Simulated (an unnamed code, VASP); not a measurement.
Two plane-wave programs on ScSn3Se

```
Sc Sn Se
1.0
     5.54562    0.00000    0.00000
     0.00000    5.54562    0.00000
     0.00000    0.00000    5.54562
Sc Sn Se
1 3 1
Direct
  0.00000 0.00000 0.00000
  0.50000 0.00000 0.00000
  0.00000 0.50000 0.00000
  0.00000 0.00000 0.50000
  0.50000 0.50000 0.50000
```

Alike in both runs: task relaxation of cell and atoms; functional PBE; k mesh 8 × 8 × 8; occupations gaussian, width 0.1 eV; no spin polarisation.

|  | VASP | unnamed code |
| --- | --- | --- |
| version | VASP 6.6.1 | unnamed code |
| potentials or method | VASP PAW PBE potentials, release 64 (Sc_sv, Sn_d, Se) | scalar-relativistic, plane waves, PAW |
| plane-wave cutoff (eV) | 600 | 420 |
| valence electrons in the cell | 59 | 69 |

```tsv
	VASP	unnamed code	unnamed code less VASP
gap on the k mesh at the Fermi level, each at its own relaxed structure (eV)	none	none	-
relaxed volume (Å³/atom)	34.44	34.44	-0.005
relaxed length of the cell vector where the two differ most in proportion (Å)	5.564	5.563	-0.0003
```

A gap of «none» marks a metal or a gap that the smearing closes. VASP's potentials hold 59 valence electrons a cell and the unnamed code's 69, so a difference there can come from the potentials and not from the codes.

Cost of the runs:

|  | VASP | unnamed code |
| --- | --- | --- |
| wall time | not given | 67 s |
| run on | 1 core | 1 thread |
| processor | AMD EPYC 9R45 (Zen 5) | AMD EPYC 7R43 (Zen 3) |
| launch command | `mpirun -np 1 vasp_std > vasp.out` | `dft run input.yaml --threads 1 --pin off --max-ram 2560MiB --backend cpu --events-out ev --progress --plain --runs-dir out` |

Each run was timed once on a host shared with other jobs, which can slow it. The unnamed code's time covers its whole relaxation, of 4 steps. The unnamed code was a development build. These times show the scale of the cost.
